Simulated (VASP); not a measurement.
# Sr2MnBr2O2 (I4/mmm) in VASP: single point with r2SCAN+U

Aim: the single point of Sr2MnBr2O2 with r2SCAN+U.

Program: VASP 6.6.1. These are calculated values, not measurements. Logs are shortened: lines on timing, memory, paths and dates and some standing lists are left out, and cuts for length are marked.

### 1 The cell of the first run

It takes space group I4/mmm (No. 139, tetragonal). Conventional cell: a = 4.007 Å, b = 4.007 Å, c = 17.205 Å, α = 90.00°, β = 90.00°, γ = 90.00°. Sr (site symmetry 4mm) has 4 O at 2.70 Å and 4 Br at 2.92 Å and 4 Mn at 3.36 Å and 1 Sr at 3.61 Å within 3.7 Å. Mn (site symmetry 4/mmm) has 4 O at 2.00 Å and 2 Br at 2.53 Å within 2.7 Å. Within 2.7 Å of O (site symmetry mmm) lie 2 Mn at 2.00 Å and 4 Sr at 2.70 Å. Within 3.3 Å of Br (site symmetry 4mm) lie 1 Mn at 2.53 Å and 4 Sr at 2.92 Å and 4 O at 3.23 Å.

### 2 Single point, r2SCAN+U

Contents of POSCAR:

```
Sr2MnBr2O2
1.0
    0.0000000000      4.0070673300      0.0000000000
    4.0070673300      0.0000000000      0.0000000000
    2.0035331600      2.0035331600     -8.6024926200
Sr Mn O Br
2 1 2 2
Direct
    0.3950000000      0.3950000000      0.2100000000
    0.6050000000      0.6050000000      0.7900000000
    0.0000000000      0.0000000000      0.0000000000
    0.5000000000      0.0000000000      0.0000000000
    0.0000000000      0.5000000000      0.0000000000
    0.1470000000      0.1470000000      0.7060000000
    0.8530000000      0.8530000000      0.2940000000
```

Contents of INCAR.step1:

```
SYSTEM = Sr2MnBr2O2
PREC = Accurate ; ENCUT = 520
ISMEAR = -5 ; SIGMA = 0.0131
LREAL = .False. ; LASPH = .True.
NELM = 150 ; LMAXMIX = 4
LDAU = .True. ; LDAUTYPE = 2
LDAUL = -1 2 -1 -1 ; LDAUU = 0 4.43 0 0
LDAUJ = 0 0 0 0 ; NBANDS = 38
GGA = PE ; ALGO = Normal
EDIFF = 1E-4 ; LWAVE = .True.
LCHARG = .False. ; ISYM = 0
```

Contents of INCAR.step2:

```
SYSTEM = Sr2MnBr2O2
PREC = Accurate ; ENCUT = 520
EDIFF = 1E-7 ; ISMEAR = -1
SIGMA = 0.0131 ; LREAL = .False.
LASPH = .True. ; NELM = 150
ALGO = Normal ; ISIF = 2
LWAVE = .False. ; LCHARG = .False.
LMAXMIX = 4 ; LDAU = .True.
LDAUTYPE = 2 ; LDAUL = -1 2 -1 -1
LDAUU = 0 4.43 0 0 ; LDAUJ = 0 0 0 0
LDAUPRINT = 1 ; METAGGA = R2SCAN
LMIXTAU = .True. ; LORBIT = 10
NBANDS = 38 ; ISTART = 1
ISYM = 0
```

Contents of KPOINTS:

```
Automatic mesh
0
Gamma
  5 5 2
  0 0 0
```

Potentials or basis: VASP PAW PBE potentials, release 64 (Sr_sv, Mn_pv, O, Br).

Run with:

```sh
> cat potpaw_PBE.64/Sr_sv/POTCAR potpaw_PBE.64/Mn_pv/POTCAR potpaw_PBE.64/O/POTCAR potpaw_PBE.64/Br/POTCAR > POTCAR
> cp INCAR.step1 INCAR
> mpirun -np 1 vasp_std > vasp.out
> cp INCAR.step2 INCAR
> mpirun -np 1 vasp_std > vasp.out
```

OUTCAR:

```text
SYSTEM = Sr2MnBr2O2
   PREC = Accurate
   ENCUT = 520
   EDIFF = 1E-7
   ISMEAR = -1
   LREAL = .False.
   LASPH = .True.
   NELM = 150
   ISIF = 2
   METAGGA = R2SCAN
   LORBIT = 10
   ISTART = 1
   ISYM = 0

 ion  position               nearest neighbor table
   1  0.395  0.395  0.210-   4 2.70   5 2.70   5 2.70   4 2.70   7 2.92   7 2.92   7 2.92   7 2.92
                             3 3.36   3 3.36   3 3.36   3 3.36   2 3.61
   2  0.605  0.605  0.790-   4 2.70   5 2.70   4 2.70   5 2.70   6 2.92   6 2.92   6 2.92   6 2.92
                             3 3.36   3 3.36   3 3.36   3 3.36   1 3.61
   3  0.000  0.000  0.000-   4 2.00   5 2.00   5 2.00   4 2.00   6 2.53   7 2.53   1 3.36   2 3.36
                             1 3.36   2 3.36   1 3.36   2 3.36   2 3.36   1 3.36
   4  0.500  0.000  0.000-   3 2.00   3 2.00   1 2.70   2 2.70   1 2.70   2 2.70
   5  0.000  0.500  0.000-   3 2.00   3 2.00   1 2.70   2 2.70   2 2.70   1 2.70
   6  0.147  0.147  0.706-   3 2.53   2 2.92   2 2.92   2 2.92   2 2.92
   7  0.853  0.853  0.294-   3 2.53   1 2.92   1 2.92   1 2.92   1 2.92

IMPORTANT INFORMATION: All symmetrisations will be switched off!
NOSYMM: (Re-)initialisation of all symmetry stuff for point group C_1.

----------------------------------------------------------------------------------------

                                     Primitive cell

  volume of cell :     138.1267

  direct lattice vectors                    reciprocal lattice vectors
     0.000000000  4.007067330  0.000000000     0.000000000  0.249559071  0.058122674
     4.007067330  0.000000000  0.000000000     0.249559071  0.000000000  0.058122674
     2.003533160  2.003533160 -8.602492620     0.000000000  0.000000000 -0.116245377

  length of vectors
     4.007067330  4.007067330  9.057106024     0.256238122  0.256238122  0.116245377

  position of ions in fractional coordinates (direct lattice)
     0.395000000  0.395000000  0.210000000
     0.605000000  0.605000000  0.790000000
     0.000000000  0.000000000  0.000000000
     0.500000000  0.000000000  0.000000000
     0.000000000  0.500000000  0.000000000
     0.147000000  0.147000000  0.706000000
     0.853000000  0.853000000  0.294000000

  ion indices of the primitive-cell ions
   primitive index   ion index
                 1           1
                 2           2
                 3           3
                 4           4
                 5           5
                 6           6
                 7           7

----------------------------------------------------------------------------------------

 KPOINTS: Automatic mesh

Automatic generation of k-mesh.
 Grid dimensions read from file:
 generate k-points for:    5    5    2

 Generating k-lattice:

  Cartesian coordinates                     Fractional coordinates (reciprocal lattice)
     0.000000000  0.049911814  0.011624535     0.200000000  0.000000000 -0.000000000
     0.049911814  0.000000000  0.011624535     0.000000000  0.200000000 -0.000000000
     0.000000000  0.000000000 -0.058122689     0.000000000  0.000000000  0.500000000

  Length of vectors
     0.051247624  0.051247624  0.058122689

  Shift w.r.t. Gamma in fractional coordinates (k-lattice)
     0.000000000  0.000000000  0.000000000

 -----------------------------------------------------------------------------
|                                                                             |
|           W    W    AA    RRRRR   N    N  II  N    N   GGGG   !!!           |
|           W    W   A  A   R    R  NN   N  II  NN   N  G    G  !!!           |
|           W    W  A    A  R    R  N N  N  II  N N  N  G       !!!           |
|           W WW W  AAAAAA  RRRRR   N  N N  II  N  N N  G  GGG   !            |
|           WW  WW  A    A  R   R   N   NN  II  N   NN  G    G                |
|           W    W  A    A  R    R  N    N  II  N    N   GGGG   !!!           |
|                                                                             |
|     Your reciprocal lattice and k-lattice belong to different lattice       |
|     classes:                                                                |
|                                                                             |
|        The reciprocal lattice is body-centered tetragonal,                  |
|        whereas your k-lattice is base-centered monoclinic.                  |
|                                                                             |
|     Results are often still useful ...                                      |
|                                                                             |
 -----------------------------------------------------------------------------

 WARNING: IBZKPT: internal override: KBLOWUP is changed to .FALSE.
      ... skipping the blow-up phase ...

[... 40 lines left out ...]
 SYSTEM =  Sr2MnBr2O2
   PREC   = accura    normal or accurate (medium, high low for compatibility)
   ISTART =      1    job   : 0-new  1-cont  2-samecut
   ICHARG =      0    charge: 1-file 2-atom 10-const
   ISPIN  =      1    spin polarized calculation?
   LNONCOLLINEAR =      F non collinear calculations
   LSORBIT =      F    spin-orbit coupling
   LASPH  =      T    aspherical Exc in radial PAW
   ENCUT  =  520.0 eV  38.22 Ry    6.18 a.u.   7.45  7.45 16.84*2*pi/ulx,y,z
   NELM   =    150;   NELMIN=  2; NELMDL=  0     # of ELM steps
   EDIFF  = 0.1E-06   stopping-criterion for ELM
   LREAL  =      F    real-space projection
   EDIFFG = 0.1E-05   stopping-criterion for IOM
   NSW    =      0    number of steps for IOM
   IBRION =     -1    ionic relax: 0-MD 1-quasi-New 2-CG
   NFREE  =      0    steps in history (QN), initial steepest desc. (CG)
   ISIF   =      2    stress and relaxation
   ISYM   =      0    0-nonsym 1-usesym 2-fastsym
   POTIM  = 0.5000    time-step for ionic-motion
   TEBEG  =    0.0;   TEEND  =   0.0 temperature during run
   PSTRESS=    0.0 pullay stress
   NELECT =      59.0000    total number of electrons
   NUPDOWN=      -1.0000    fix difference up-down
   EMIN   =  10.00;   EMAX   =-10.00  energy-range for DOS
   EFERMI =   0.00;   METHOD = LEGACY
   ISMEAR =    -1;   SIGMA  =   0.01  broadening in eV -4-tet -1-fermi 0-gaus
   EFERMI_NEDOS =   21; number of points for ismear=-14 and -15
   IALGO  =     38    algorithm
   IMIX   =      4    mixing-type and parameters
     AMIX     =   0.40;   BMIX     =  1.00
     AMIX_MAG =   1.60;   BMIX_MAG =  1.00
  volume/ion in A,a.u.               =      19.73       133.16
  Fermi-wavevector in a.u.,A,eV,Ry     =   1.232915  2.329871 20.681920  1.520078
  Thomas-Fermi vector in A             =   2.367666
   LORBIT       =     10    0 simple, 1 ext, 2 COOP (PROOUT), +10 PAW based schemes
 LDA+U is selected, type is set to LDAUTYPE =  2
   angular momentum for each species LDAUL =    -1    2   -1   -1
   U (eV)           for each species LDAUU =   0.0  4.4  0.0  0.0
   J (eV)           for each species LDAUJ =   0.0  0.0  0.0  0.0
   METAGGA = R2SCAN    functional components
   LHFCALC =     F    Hartree Fock is set to
   AEXX    =    0.0000 exact exchange contribution
   IVDW    =     0    specifies the selected vdW correction
   LEPSILON=     F    determine dielectric tensor
   LRPA    =     F    only Hartree local field effects (RPA)
 non-spin polarized calculation
  energy-cutoff  :      520.00
  volume of cell :      138.13
 maximum number of plane-waves:      3738
 NGX is ok and might be reduce to    30

atom =   3  type =  2  l = 2

 onsite density matrix

spin component  1

  0.5003 -0.0002 -0.0002 -0.0001  0.0000
 -0.0002  0.9103  0.0006 -0.0001  0.0003
 -0.0002  0.0006  0.0889  0.0007 -0.0000
 -0.0001 -0.0001  0.0007  0.9103 -0.0003
  0.0000  0.0003 -0.0000 -0.0003  0.1871

spin component  2

  0.5003 -0.0002 -0.0002 -0.0001  0.0000
 -0.0002  0.9103  0.0006 -0.0001  0.0003
 -0.0002  0.0006  0.0889  0.0007 -0.0000
 -0.0001 -0.0001  0.0007  0.9103 -0.0003
  0.0000  0.0003 -0.0000 -0.0003  0.1871

 occupancies and eigenvectors

  o =  0.0889  v = -0.0006  0.0008 -1.0000  0.0008 -0.0000  0.0000  0.0000  0.0000  0.0000  0.0000      0.0000  0.0000  0.0000  0.0000  0.0000  0.0000  0.0000  0.0000  0.0000  0.0000
  o =  0.0889  v =  0.0000  0.0000  0.0000  0.0000  0.0000 -0.0006  0.0008 -1.0000  0.0008 -0.0000      0.0000  0.0000  0.0000  0.0000  0.0000  0.0000  0.0000  0.0000  0.0000  0.0000
  o =  0.1871  v = -0.0000 -0.0004 -0.0000  0.0004  1.0000  0.0000  0.0000  0.0000  0.0000  0.0000      0.0000  0.0000  0.0000  0.0000  0.0000  0.0000  0.0000  0.0000  0.0000  0.0000
  o =  0.1871  v =  0.0000  0.0000  0.0000  0.0000  0.0000 -0.0000 -0.0004 -0.0000  0.0004  1.0000      0.0000  0.0000  0.0000  0.0000  0.0000  0.0000  0.0000  0.0000  0.0000  0.0000
  o =  0.5003  v =  0.0000  0.0000  0.0000  0.0000  0.0000  1.0000  0.0004 -0.0006  0.0003  0.0000      0.0000  0.0000  0.0000  0.0000  0.0000  0.0000  0.0000  0.0000  0.0000  0.0000
  o =  0.5003  v =  1.0000  0.0004 -0.0006  0.0003  0.0000  0.0000  0.0000  0.0000  0.0000  0.0000      0.0000  0.0000  0.0000  0.0000  0.0000  0.0000  0.0000  0.0000  0.0000  0.0000
  o =  0.9103  v = -0.0005  0.7070  0.0011  0.7072  0.0000  0.0000  0.0000  0.0000  0.0000  0.0000      0.0000  0.0000  0.0000  0.0000  0.0000  0.0000  0.0000  0.0000  0.0000  0.0000
  o =  0.9103  v =  0.0000  0.0000  0.0000  0.0000  0.0000 -0.0005  0.7070  0.0011  0.7072  0.0000      0.0000  0.0000  0.0000  0.0000  0.0000  0.0000  0.0000  0.0000  0.0000  0.0000
  o =  0.9104  v =  0.0000  0.0000  0.0000  0.0000  0.0000  0.0001 -0.7072  0.0000  0.7070 -0.0005      0.0000  0.0000  0.0000  0.0000  0.0000  0.0000  0.0000  0.0000  0.0000  0.0000
  o =  0.9104  v =  0.0001 -0.7072  0.0000  0.7070 -0.0005  0.0000  0.0000  0.0000  0.0000  0.0000      0.0000  0.0000  0.0000  0.0000  0.0000  0.0000  0.0000  0.0000  0.0000  0.0000

 number of electron      58.9999998 magnetization

 Free energy of the ion-electron system (eV)
  ---------------------------------------------------
  ext. energy  EPLUGINS =         0.00000000
  ---------------------------------------------------
  free energy    TOTEN  =       -93.50906135 eV

  energy without entropy =      -93.50617138  energy(sigma->0) =      -93.50761637

 E-fermi :   6.0044     XC(G=0): -10.1068

 val. band max:        5.9914408462   @ k =   0.4000   0.0000   0.0000
 cond. band min:       6.0637201841   @ k =  -0.2000   0.4000   0.0000
 fundamental gap:      0.0722793379
 Fermi energy:         6.0043827903

 k-point     1 :       0.0000    0.0000    0.0000
  band No.  band energies     occupation
      1     -43.8775      2.00000
      2     -43.8771      2.00000
      3     -43.2317      2.00000
      4     -32.1121      2.00000
      5     -32.0908      2.00000
      6     -15.0077      2.00000
[... 973 lines left out ...]
     37       9.8674      0.00000
     38      10.3087      0.00000

 [... further k-points ...]
[... 5 lines left out ...]
  --------------------------------------------------------------------------------------
  -------------------------------------------------------------------------------------
  Total        7.6902016      7.6902203     -1.1307191     -0.0023572      0.0073723      0.0073309
  in kB       89.2012050     89.2014209    -13.1155866     -0.0273424      0.0855140      0.0850330
  external PRESSURE =      55.0956798 kB  Pullay stress =       0.0000000 kB

 VOLUME and BASIS-vectors are now :
 -----------------------------------------------------------------------------
  energy-cutoff  :      520.00
  volume of cell :      138.13
      direct lattice vectors                 reciprocal lattice vectors
     0.000000000  4.007067330  0.000000000     0.000000000  0.249559071  0.058122674
     4.007067330  0.000000000  0.000000000     0.249559071  0.000000000  0.058122674
     2.003533160  2.003533160 -8.602492620     0.000000000  0.000000000 -0.116245377

 POSITION                                       TOTAL-FORCE (eV/Angst)
 -----------------------------------------------------------------------------------
      2.00353      2.00353     -1.80652        -0.000407     -0.000411      2.675811
      4.00707      4.00707     -6.79597         0.000416      0.000411     -2.675811
      0.00000      0.00000      0.00000         0.000139     -0.000001      0.000000
      0.00000      2.00353      0.00000         0.000007      0.000001     -0.000000
      2.00353      0.00000      0.00000        -0.000154      0.000000     -0.000000
      2.00353      2.00353     -6.07336         0.001025      0.001040      1.958073
      4.00707      4.00707     -2.52913        -0.001025     -0.001040     -1.958073
 -----------------------------------------------------------------------------------
    total drift:                               -0.000002      0.000000     -0.000000

  FREE ENERGIE OF THE ION-ELECTRON SYSTEM (eV)
  ---------------------------------------------------
  free  energy   TOTEN  =       -93.5090613531 eV

  energy  without entropy=      -93.5061713844  energy(sigma->0) =      -93.50761637

 total charge

# of ion       s       p       d       tot
------------------------------------------
    1        2.006   5.882   0.241   8.129
    2        2.006   5.882   0.241   8.129
    3        0.252   6.266   5.164  11.681
    4        1.552   3.484   0.000   5.036
    5        1.552   3.484   0.000   5.036
    6        1.601   3.414   0.020   5.035
    7        1.601   3.414   0.020   5.035
--------------------------------------------------
tot         10.571  31.825   5.685  48.081
```

Run time: 9.6 min. Hardware: 1 thread of Intel Xeon Platinum 8259CL at 2.50GHz (Skylake/Cascade Lake), shared host; peak memory 0.35 GiB.

Results:

```yaml
Free_energy: -93.5091 eV
Pressure: 5.5 GPa
Largest_force: 2.676 eV/Å
Band_gap_on_the_k_mesh: zero (an odd number of electrons rules out a gap without spin polarisation)
Valence_electrons_inside_the_program's_atomic_spheres: Sr 8.13; Mn 11.68; O 5.04; Br 5.04
```

Forces on the atoms (eV/Å):
```
Sr   0.000  0.000  2.676
Sr   0.000  0.000 -2.676
Mn   0.000  0.000  0.000
O    0.000  0.000  0.000
O    0.000  0.000  0.000
Br   0.001  0.001  1.958
Br  -0.001 -0.001 -1.958
```

Levels at points of the mesh, in eV from the Fermi level:
```
           k point  band 27  band 28  band 29  band 30  band 31  band 32  band 33  band 34
(0.00, 0.00, 0.00)    -3.17    -2.83    -2.83    -1.21     0.10     0.24     0.96     2.11
(0.00, 0.00, 0.50)    -3.18    -2.80    -2.80    -1.21    -0.10     1.19     1.24     1.97
```

Eigenvalues of the final occupation matrices:
| site | spin | trace | eigenvalues |
| --- | --- | --- | --- |
| site 3 d | 1 | 2.60 | 0.09 0.19 0.50 0.91 0.91 |
| site 3 d | 2 | 2.60 | 0.09 0.19 0.50 0.91 0.91 |

Caveat: the k points lie up to 0.37 Å⁻¹ apart, too coarse for converged energies and pressures of a metal; the PAW data sets were made with another functional, which shifts forces and pressure a little; an odd number of electrons without spin polarisation forces a metal; a magnetic or distorted state may lie lower; the run has no spin polarisation; U without spin polarisation on a metal has little footing. Spin polarisation is off, so any magnetic state and its effect on volume and gap are missing.

The gap in the log of VASP goes by the Fermi energy; the results here count the filled bands.